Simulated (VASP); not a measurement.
# Ge in VASP: further runs, part 2 of 2

VASP 6.6.1.

**3. Electric field gradients, PBEsol (zz strain of -2 %)**

File INCAR:

```
SYSTEM = Ge
PREC = Accurate ; ENCUT = 520
EDIFF = 1E-8 ; ISMEAR = -1
SIGMA = 0.05 ; LREAL = .FALSE.
LASPH = .TRUE. ; NELM = 60
ALGO = Normal ; ISIF = 2
LWAVE = .FALSE. ; LCHARG = .FALSE.
GGA = PS ; LEFG = .TRUE.
NBANDS = 21
```

File KPOINTS:

```
regular mesh
0
G
  11 11 11
  0 0 0
```

File POSCAR:

```
Ge
1.0
    0.0000000000      2.8287700000      2.7721946000
    2.8287700000      0.0000000000      2.7721946000
    2.8287700000      2.8287700000      0.0000000000
Ge
2
Direct
    0.5000000000      0.5000000000      0.5000000000
    0.7500000000      0.7500000000      0.7500000000
```

Potentials or basis: VASP PAW PBE potentials, release 64 (Ge_d).

Command:

```console
$ cat potpaw_PBE.64/Ge_d/POTCAR > POTCAR
$ mpirun -np 1 vasp_std > vasp.out
```

OUTCAR:

```text
SYSTEM = Ge
   PREC = Accurate
   ENCUT = 520
   EDIFF = 1E-8
   ISMEAR = -1
   LREAL = .FALSE.
   LASPH = .TRUE.
   NELM = 60
   ISIF = 2
   GGA = PS

 ion  position               nearest neighbor table
   1  0.500  0.500  0.500-   2 2.43   2 2.43   2 2.43   2 2.43
   2  0.750  0.750  0.750-   1 2.43   1 2.43   1 2.43   1 2.43

  LATTYP: Found a body centered tetragonal cell.
 ALAT       =     4.0004848988
 C/A-ratio  =     1.3859292911

  Lattice vectors:

 A1 = (   0.0000000000,  -2.8287700000,  -2.7721946000)
 A2 = (   0.0000000000,   2.8287700000,  -2.7721946000)
 A3 = (   2.8287700000,   0.0000000000,   2.7721946000)

Analysis of symmetry for initial positions (statically):
=====================================================================
 Subroutine PRICEL returns:
 Original cell was already a primitive cell.

 Routine SETGRP: Setting up the symmetry group for a
 body centered tetragonal supercell.

 Subroutine GETGRP returns: Found 16 space group operations
 (whereof  8 operations were pure point group operations)
 out of a pool of 16 trial point group operations.

The static configuration has the point symmetry D_2d.
 The point group associated with its full space group is D_4h.

Analysis of symmetry for dynamics (positions and initial velocities):
=====================================================================
 Subroutine PRICEL returns:
 Original cell was already a primitive cell.

 Routine SETGRP: Setting up the symmetry group for a
 body centered tetragonal supercell.

 Subroutine GETGRP returns: Found 16 space group operations
 (whereof  8 operations were pure point group operations)
 out of a pool of 16 trial point group operations.

The dynamic configuration has the point symmetry D_2d.
 The point group associated with its full space group is D_4h.

 Subroutine INISYM returns: Found 16 space group operations
 (whereof  8 operations are pure point group operations),
 and found     1 'primitive' translations

----------------------------------------------------------------------------------------

                                     Primitive cell

  volume of cell :      44.3659

  direct lattice vectors                    reciprocal lattice vectors
     0.000000000  2.828770000  2.772194600    -0.176755268  0.176755268  0.180362519
     2.828770000  0.000000000  2.772194600     0.176755268 -0.176755268  0.180362519
     2.828770000  2.828770000  0.000000000     0.176755268  0.176755268 -0.180362519

  length of vectors
     3.960682089  3.960682089  4.000484899     0.308245824  0.308245824  0.308245824

  position of ions in fractional coordinates (direct lattice)
     0.500000000  0.500000000  0.500000000
     0.750000000  0.750000000  0.750000000

  ion indices of the primitive-cell ions
   primitive index   ion index
                 1           1
                 2           2

----------------------------------------------------------------------------------------

 KPOINTS: regular mesh

[... 73 lines left out ...]
   ISIF   =      2    stress and relaxation
   ISYM   =      2    0-nonsym 1-usesym 2-fastsym
   POTIM  = 0.5000    time-step for ionic-motion
   TEBEG  =    0.0;   TEEND  =   0.0 temperature during run
   PSTRESS=    0.0 pullay stress
   NELECT =      28.0000    total number of electrons
   NUPDOWN=      -1.0000    fix difference up-down
   EMIN   =  10.00;   EMAX   =-10.00  energy-range for DOS
   EFERMI =   0.00;   METHOD = LEGACY
   ISMEAR =    -1;   SIGMA  =   0.05  broadening in eV -4-tet -1-fermi 0-gaus
   EFERMI_NEDOS =   21; number of points for ismear=-14 and -15
   IALGO  =     38    algorithm
   IMIX   =      4    mixing-type and parameters
     AMIX     =   0.40;   BMIX     =  1.00
     AMIX_MAG =   1.60;   BMIX_MAG =  1.00
  volume/ion in A,a.u.               =      22.18       149.70
  Fermi-wavevector in a.u.,A,eV,Ry     =   1.404250  2.653648 26.829584  1.971919
  Thomas-Fermi vector in A             =   2.526831
   LORBIT       =      0    0 simple, 1 ext, 2 COOP (PROOUT), +10 PAW based schemes
   GGA     = PS    functional components
   LHFCALC =     F    Hartree Fock is set to
   AEXX    =    0.0000 exact exchange contribution
   IVDW    =     0    specifies the selected vdW correction
   LEPSILON=     F    determine dielectric tensor
   LRPA    =     F    only Hartree local field effects (RPA)
 non-spin polarized calculation
  energy-cutoff  :      520.00
  volume of cell :       44.37
 maximum number of plane-waves:      1235
 NGX is ok and might be reduce to    30
   NGX = 15   NGY = 15   NGZ = 15

 number of electron      28.0000024 magnetization

 Free energy of the ion-electron system (eV)
  ---------------------------------------------------
  ext. energy  EPLUGINS =         0.00000000
  ---------------------------------------------------
  free energy    TOTEN  =        -9.86198835 eV

  energy without entropy =       -9.86159192  energy(sigma->0) =       -9.86179013

 E-fermi :   5.1413     XC(G=0): -10.2260

 val. band max:        5.0098973822   @ k =   0.0000   0.0000   0.0000
 cond. band min:       5.1650057183   @ k =   0.0000   0.0000   0.0000
 fundamental gap:      0.1551083361
 Fermi energy:         5.1412644292

 k-point     1 :       0.0000    0.0000    0.0000
  band No.  band energies     occupation
      1     -19.7352      2.00000
      2     -19.7297      2.00000
      3     -19.7297      2.00000
      4     -19.6945      2.00000
      5     -19.6922      2.00000
      6     -19.4731      2.00000
[... 565 lines left out ...]
     20      14.7237      0.00000
     21      14.8101      0.00000

 [... further k-points ...]

------------------------ aborting loop because EDIFF is reached ----------------------------------------

  FORCE on cell =-STRESS in cart. coord.  units (eV):
  Direction    XX          YY          ZZ          XY          YZ          ZX
  --------------------------------------------------------------------------------------
  -------------------------------------------------------------------------------------
  Total        0.4379365      0.4379365      0.8292716      0.0000000      0.0000000     -0.0000000
  in kB       15.8151289     15.8151289     29.9473483      0.0000000      0.0000000     -0.0000000
  external PRESSURE =      20.5258687 kB  Pullay stress =       0.0000000 kB

 VOLUME and BASIS-vectors are now :
 -----------------------------------------------------------------------------
  energy-cutoff  :      520.00
  volume of cell :       44.37
      direct lattice vectors                 reciprocal lattice vectors
     0.000000000  2.828770000  2.772194600    -0.176755268  0.176755268  0.180362519
     2.828770000  0.000000000  2.772194600     0.176755268 -0.176755268  0.180362519
     2.828770000  2.828770000  0.000000000     0.176755268  0.176755268 -0.180362519

 POSITION                                       TOTAL-FORCE (eV/Angst)
 -----------------------------------------------------------------------------------
      2.82877      2.82877      2.77219        -0.000000      0.000000      0.000000
      4.24315      4.24315      4.15829         0.000000     -0.000000     -0.000000
 -----------------------------------------------------------------------------------
    total drift:                                0.000000     -0.000000     -0.000000

  FREE ENERGIE OF THE ION-ELECTRON SYSTEM (eV)
  ---------------------------------------------------
  free  energy   TOTEN  =        -9.8619883471 eV

  energy  without entropy=       -9.8615919212  energy(sigma->0) =       -9.86179013

 Electric field gradients (V/A^2)
---------------------------------------------------------------------
 ion       V_xx      V_yy      V_zz      V_xy      V_xz      V_yz
---------------------------------------------------------------------
   1      -0.401    -0.401     0.802     0.002     0.003     0.003
   2      -0.401    -0.401     0.802     0.002     0.003     0.003
---------------------------------------------------------------------

 Electric field gradients after diagonalization (V/A^2)
 (convention: |V_zz| > |V_xx| > |V_yy|)
----------------------------------------------------------------------
 ion       V_xx      V_yy      V_zz     asymmetry (V_yy - V_xx)/ V_zz
----------------------------------------------------------------------
   1      -0.403    -0.399     0.802       0.005
   2      -0.403    -0.399     0.802       0.005
----------------------------------------------------------------------

           NMR quadrupolar parameters

 Cq : quadrupolar parameter    Cq=e*Q*V_zz/h
 eta: asymmetry parameters     (V_yy - V_xx)/ V_zz
 Q  : nuclear electric quadrupole moment in mb (millibarn)
----------------------------------------------------------------------
 ion       Cq(MHz)       eta       Q (mb)
----------------------------------------------------------------------
   1       0.002       0.005       1.000
   2       0.002       0.005       1.000
----------------------------------------------------------------------
```

stdout:

```text
POSCAR found type information on POSCAR Ge
 POSCAR found :  1 types and       2 ions
 scaLAPACK will be used
 -----------------------------------------------------------------------------
|                                                                             |
|                                                                             |
|     You enforced a specific xc type in the INCAR file but a different       |
|     I HOPE YOU KNOW WHAT YOU ARE DOING!                                     |
|                                                                             |
 -----------------------------------------------------------------------------

 LDA part: xc-table for (Slater+PW92), standard interpolation
 POSCAR, INCAR and KPOINTS ok, starting setup
 FFT: planning ... GRIDC
 FFT: planning ... GRID_SOFT
 FFT: planning ... GRID
 WAVECAR not read
 entering main loop
ion   1

ion   2
```

Wall time 3.4 min (1 thread of Intel Xeon 8259CL, shared host); peak memory 0.23 GiB.

What came out:

```yaml
Free_energy: -9.8620 eV
Pressure: 2.1 GPa
Largest_electric_field_gradient_by_atom: Ge +0.8 V/Å²
```

Levels at points of the mesh, in eV from the Fermi level:
| k point | band 11 | band 12 | band 13 | band 14 | band 15 | band 16 | band 17 | band 18 |
| --- | --- | --- | --- | --- | --- | --- | --- | --- |
| (0.00, 0.00, 0.00) | -13.03 | -0.13 | -0.13 | 0.02 | 0.10 | 2.40 | 2.50 | 2.50 |

Electric field gradients, principal values (V/Å²):
```csv
atom,least,middle,greatest (by size)
1 Ge,-0.399,-0.403,0.802
2 Ge,-0.399,-0.403,0.802
```

Caveat: the cell differs from its parent crystal (zz strain of -2 %); without QUAD_EFG the Cq values of the log hold for a quadrupole moment of 1 mb, not for the nuclei; the PAW data sets were made with another functional, which shifts forces and pressure a little.
